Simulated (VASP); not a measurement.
# SiC (P6_3mc) in VASP: a series of runs, part 2 of 3

VASP 6.6.1. Earlier steps stand in the parts before.

**3. Single point, revPBE+D3(BJ) (9.97 Å³/atom)**

This run uses another cell than the first one, of 9.97 Å³/atom.

The input, INCAR:

```
SYSTEM = SiC
ALGO = Normal ; EDIFF = 1E-6
ENCUT = 600 ; GGA = RE
GGA_COMPAT = .FALSE. ; ISIF = 2
ISMEAR = 0 ; IVDW = 12
LASPH = .TRUE. ; LCHARG = .TRUE.
LELF = .TRUE. ; LREAL = .FALSE.
LVHAR = .TRUE. ; LWAVE = .FALSE.
NBANDS = 16 ; NELM = 120
PREC = Accurate ; SIGMA = 0.05
```

The input, KPOINTS:

```
k-points
0
G
  8 8 6
  0 0 0
```

The input, POSCAR:

```
SiC
1.0
    3.0390262155      0.0000000000      0.0000000000
   -1.5195131078      2.6318739054      0.0000000000
    0.0000000000      0.0000000000      4.9864208084
Si C
2 2
Direct
    0.3333333333      0.6666666667      0.0046017931
    0.6666666667      0.3333333333      0.5046017931
    0.3333333333      0.6666666667      0.3803982069
    0.6666666667      0.3333333333      0.8803982069
```

Potentials or basis: VASP PAW PBE potentials, release 64 (Si, C).

The run is started by

```bash
$ cat potpaw_PBE.64/Si/POTCAR potpaw_PBE.64/C/POTCAR > POTCAR
$ mpirun -np 1 vasp_std > vasp.out
```

Wall time 18 s (1 thread of Intel Xeon Platinum 8259CL at 2.50GHz (Skylake/Cascade Lake), shared host); peak memory 0.18 GiB.

Results (log left out):

```
Free energy                : -31.2689 eV
Pressure                   : 4.1 GPa
Largest force              : 0.005 eV/Å
Band gap on the k mesh     : 2.50 eV (least direct gap 4.06 eV)
Dispersion energy per atom : -0.621 eV
```

Forces on the atoms (eV/Å):
```
Si   0.000  0.000  0.005
Si   0.000  0.000  0.005
C    0.000  0.000 -0.005
C    0.000  0.000 -0.005
```

Stress tensor (GPa, compression positive):
```
4.16 0.00 0.00
0.00 4.16 0.00
0.00 0.00 4.08
```

Levels at points of the mesh, in eV from the valence-band top:
| k point | band 5 | band 6 | band 7 | band 8 | band 9 | band 10 | band 11 | band 12 |
| --- | --- | --- | --- | --- | --- | --- | --- | --- |
| (0.00, 0.00, 0.00) | -1.33 | -0.11 | 0.00 | 0.00 | 5.14 | 6.61 | 6.92 | 6.92 |
| (0.50, 0.00, 0.00) | -5.55 | -3.39 | -3.38 | -1.20 | 2.86 | 4.27 | 7.20 | 7.28 |
| (0.00, 0.00, 0.50) | -0.72 | -0.72 | -0.72 | -0.72 | 6.24 | 6.24 | 7.57 | 7.57 |
| (0.50, 0.00, 0.50) | -2.49 | -2.49 | -2.36 | -2.36 | 3.38 | 3.38 | 5.45 | 5.45 |

Caveat: the cell stands under pressure; the PAW data sets were made with another functional, which shifts forces and pressure a little.

**4. Single point, PBEsol+D3(BJ) (10.08 Å³/atom)**

The input, INCAR:

```
SYSTEM = SiC
PREC     = Accurate       ! precision mode
ENCUT    = 600            ! plane-wave cutoff, eV
EDIFF    = 1E-6           ! SCF threshold, eV
ISMEAR   = 0              ! smearing method
SIGMA    = 0.05           ! smearing width, eV
LREAL    = .FALSE.        ! projectors in reciprocal space
LASPH    = .TRUE.         ! aspherical terms in the spheres
NELM     = 120            ! most SCF steps
ALGO     = Normal         ! electronic algorithm
ISIF     = 2              ! what is computed and relaxed
LWAVE    = .FALSE.        ! write WAVECAR
LCHARG   = .FALSE.        ! write CHGCAR
GGA      = PS             ! functional
IVDW     = 12             ! dispersion correction
NBANDS   = 16             ! bands
GGA_COMPAT= .FALSE.
```

The input, KPOINTS:

```
Automatic mesh
0
G
  8 8 6
  0 0 0
```

The input, POSCAR:

```
SiC
1.0
    3.0498692112      0.0000000000      0.0000000000
   -1.5249346056      2.6412642151      0.0000000000
    0.0000000000      0.0000000000      5.0039232335
Si C
2 2
Direct
    0.3333333333      0.6666666667      0.0045775428
    0.6666666667      0.3333333333      0.5045775428
    0.3333333333      0.6666666667      0.3804224572
    0.6666666667      0.3333333333      0.8804224572
```

Potentials or basis: VASP PAW PBE potentials, release 64 (Si, C).

The run is started by

```bash
$ cat potpaw_PBE.64/Si/POTCAR potpaw_PBE.64/C/POTCAR > POTCAR
$ mpirun -np 1 vasp_std > vasp.out
```

OUTCAR:

```text
SYSTEM = SiC
   PREC = Accurate
   ENCUT = 600
   EDIFF = 1E-6
   ISMEAR = 0
   LREAL = .FALSE.
   LASPH = .TRUE.
   NELM = 120
   ISIF = 2
   GGA = PS
   IVDW = 12
 IVDW          = 12

 ion  position               nearest neighbor table
   1  0.333  0.667  0.005-   4 1.87   4 1.87   4 1.87   3 1.88   2 3.06   2 3.06   2 3.06   2 3.06
                             2 3.06   2 3.06
   2  0.667  0.333  0.505-   3 1.87   3 1.87   3 1.87   4 1.88   1 3.06   1 3.06   1 3.06   1 3.06
                             1 3.06   1 3.06
   3  0.333  0.667  0.380-   2 1.87   2 1.87   2 1.87   1 1.88
   4  0.667  0.333  0.880-   1 1.87   1 1.87   1 1.87   2 1.88

  LATTYP: Found a hexagonal cell.
 ALAT       =     3.0498692112
 C/A-ratio  =     1.6407009242

  Lattice vectors:

 A1 = (   3.0498692112,   0.0000000000,   0.0000000000)
 A2 = (  -1.5249346056,   2.6412642151,   0.0000000000)
 A3 = (   0.0000000000,   0.0000000000,   5.0039232335)

Analysis of symmetry for initial positions (statically):
=====================================================================
 Subroutine PRICEL returns:
 Original cell was already a primitive cell.

 Routine SETGRP: Setting up the symmetry group for a
 hexagonal supercell.

 Subroutine GETGRP returns: Found 12 space group operations
[... 177 lines left out ...]

 k-point     1 :       0.0000    0.0000    0.0000
  band No.  band energies     occupation
      1      -7.2937      2.00000
      2      -3.5898      2.00000
      3      -0.4081      2.00000
      4       7.1691      2.00000
      5       7.1691      2.00000
      6       8.3927      2.00000
[... 433 lines left out ...]
      3       0.8017      2.00000
      4       2.0851      2.00000
      5       4.3762      2.00000
      6       5.7345      2.00000
[... 8 lines left out ...]
     15      20.3814      0.00000
     16      20.6626      0.00000

 [... further k-points ...]

------------------------ aborting loop because EDIFF is reached ----------------------------------------

 Edisp (eV)   -0.99408

 E8    (eV) :    -0.5908

  FORCE on cell =-STRESS in cart. coord.  units (eV):
  Direction    XX          YY          ZZ          XY          YZ          ZX
  --------------------------------------------------------------------------------------
  -------------------------------------------------------------------------------------
  Total       0.57164     0.57164     0.55212     0.00000     0.00000     0.00000
  in kB      22.72131    22.72131    21.94518     0.00000     0.00000     0.00000
  external pressure =       22.46 kB  Pullay stress =        0.00 kB

 VOLUME and BASIS-vectors are now :
 -----------------------------------------------------------------------------
  energy-cutoff  :      600.00
  volume of cell :       40.31
      direct lattice vectors                 reciprocal lattice vectors
     3.049869211  0.000000000  0.000000000     0.327882913  0.189303288  0.000000000
    -1.524934606  2.641264215  0.000000000     0.000000000  0.378606576  0.000000000
     0.000000000  0.000000000  5.003923234     0.000000000  0.000000000  0.199843194

 POSITION                                       TOTAL-FORCE (eV/Angst)
 -----------------------------------------------------------------------------------
     -0.00000      1.76084      0.02291         0.000000     -0.000000      0.004442
      1.52493      0.88042      2.52487        -0.000000      0.000000      0.004442
     -0.00000      1.76084      1.90360         0.000000     -0.000000     -0.004442
      1.52493      0.88042      4.40557        -0.000000      0.000000     -0.004442
 -----------------------------------------------------------------------------------
    total drift:                               -0.000000      0.000000     -0.000170

  FREE ENERGIE OF THE ION-ELECTRON SYSTEM (eV)
  ---------------------------------------------------
  free  energy   TOTEN  =       -32.7954013413 eV

  energy  without entropy=      -32.7954013413  energy(sigma->0) =      -32.79540134
```

stdout:

```text
POSCAR found type information on POSCAR SiC
 POSCAR found :  2 types and       4 ions
 scaLAPACK will be used
 -----------------------------------------------------------------------------
|                                                                             |
|                                                                             |
|     You enforced a specific xc type in the INCAR file but a different       |
|     I HOPE YOU KNOW WHAT YOU ARE DOING!                                     |
|                                                                             |
 -----------------------------------------------------------------------------

 LDA part: xc-table for (Slater+PW92), standard interpolation
 POSCAR, INCAR and KPOINTS ok, starting setup
 FFT: planning ... GRIDC
 FFT: planning ... GRID_SOFT
 FFT: planning ... GRID
 WAVECAR not read
 entering main loop
```

Wall time 17 s (1 thread of Intel Xeon Platinum 8259CL at 2.50GHz (Skylake/Cascade Lake), shared host); peak memory 0.18 GiB.

What came out:

```yaml
Free_energy: -32.7954 eV
Pressure: 2.2 GPa
Largest_force: 0.004 eV/Å
Band_gap_on_the_k_mesh: 2.34 eV (least direct gap 3.90 eV)
Dispersion_energy_per_atom: -0.249 eV
```

Forces on the atoms (eV/Å):
```
Si   0.000  0.000  0.004
Si   0.000  0.000  0.004
C    0.000  0.000 -0.004
C    0.000  0.000 -0.004
```

Caveat: the PAW data sets were made with another functional, which shifts forces and pressure a little. A k mesh can miss the band edges.

[end of part 2 of 3]
